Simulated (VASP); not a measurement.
Crystal: MoPt3.

```xyz
4
Lattice="3.9795 0.0000 0.0000 0.0000 3.9795 0.0000 0.0000 0.0000 3.9795" Properties=species:S:1:pos:R:3 pbc="T T T"
Mo    0.0000    0.0000    0.0000
Pt    1.9898    1.9898    0.0000
Pt    1.9898    0.0000    1.9898
Pt    0.0000    1.9898    1.9898
```

Base run:

- Program: VASP 6.6.1
- Functional: PBEsol
- Potentials or basis: VASP PAW PBE potentials, release 64 (Mo_sv, Pt)
- Cutoff: 520 eV
- k mesh: 10 × 10 × 10
- Occupations: gaussian, width 0.1 eV
- Spin: collinear spin
- Starting moments: [1.0, 0.0, 0.0, 0.0] μB

Its results: pressure -11.3 GPa; net moment 1.81 μB per cell.

Problem. The run is repeated on the same cell with these changes: further incar settings from ALGO = Fast; EDIFF = 1e-06; NBANDS = 34 to ALGO = Normal; EDIFF = 1e-07; NBANDS = 34; moments at the start from [1.0, 0.0, 0.0, 0.0] to [0.12, 0.01, 0.01, 0.01]. What comes out?

Solution. Pressure -12.8 GPa; net moment 0.00 μB per cell.

Caveats: the cell stands under tension; the PAW data sets were made with another functional, which shifts forces and pressure a little.

Of two timed runs behind this (PBEsol single point; inputs of 4 atoms), the shorter took 6 min of wall time and the longer 6.6 min, on one MPI rank of Intel Xeon Platinum 8259CL (Skylake/Cascade Lake). Launch command: `mpirun -np 1 vasp_std > vasp.out`. The hosts were shared, so the times are rough.
